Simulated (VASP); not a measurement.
**YbZr4Pb: single point with r2SCAN**

YbZr4Pb:

```
Zr Pb Yb
1.0
     0.00000    3.88989    3.88989
     3.88989    0.00000    3.88989
     3.88989    3.88989    0.00000
Zr Pb Yb
4 1 1
Direct
  0.37413 0.37413 0.37413
  0.87761 0.37413 0.37413
  0.37413 0.37413 0.87761
  0.37413 0.87761 0.37413
  0.00000 0.00000 0.00000
  0.75000 0.75000 0.75000
```

```json
{
 "Program": "VASP 6.6.1",
 "Task": "single point",
 "Functional": "r2SCAN",
 "Potentials or basis": "VASP PAW PBE potentials, release 64 (Zr_sv, Pb_d, Yb)",
 "Cutoff": "520 eV",
 "k mesh": "5 × 5 × 5",
 "Occupations": "methfessel-paxton, width 0.292 eV",
 "Spin": "no spin polarisation",
 "Dipole correction": "no",
 "Further INCAR settings": "ALGO = Normal; EDIFF = 1e-07; NBANDS = 52"
}
```

```yaml
Pressure: 24.1 GPa
Largest_force: 1.331 eV/Å
Band_gap_on_the_k_mesh: zero (bands 43 and 44 overlap by 0.23 eV)
```

Forces on the atoms (eV/Å):
```
Zr   0.769  0.769  0.769
Zr   0.769 -0.769 -0.769
Zr  -0.769 -0.769  0.769
Zr  -0.769  0.769 -0.769
Pb   0.000  0.000  0.000
Yb   0.000  0.000  0.000
```

Levels at points of the mesh, in eV from the Fermi level:
| k point | band 41 | band 42 | band 43 | band 44 | band 45 | band 46 |
| --- | --- | --- | --- | --- | --- | --- |
| (0.00, 0.00, 0.00) | -0.31 | -0.31 | -0.13 | 1.29 | 1.29 | 1.29 |

Run time: 21 min on 1 thread of AMD EPYC (Zen 3), with other jobs on the host, peak memory 0.3 GiB.

Caveat: the cell stands under pressure; the PAW data sets were made with another functional, which shifts forces and pressure a little; spin-orbit coupling is left out, which moves the levels of the heavy elements. Spin polarisation is off, so any magnetic state and its effect on volume and gap are missing.
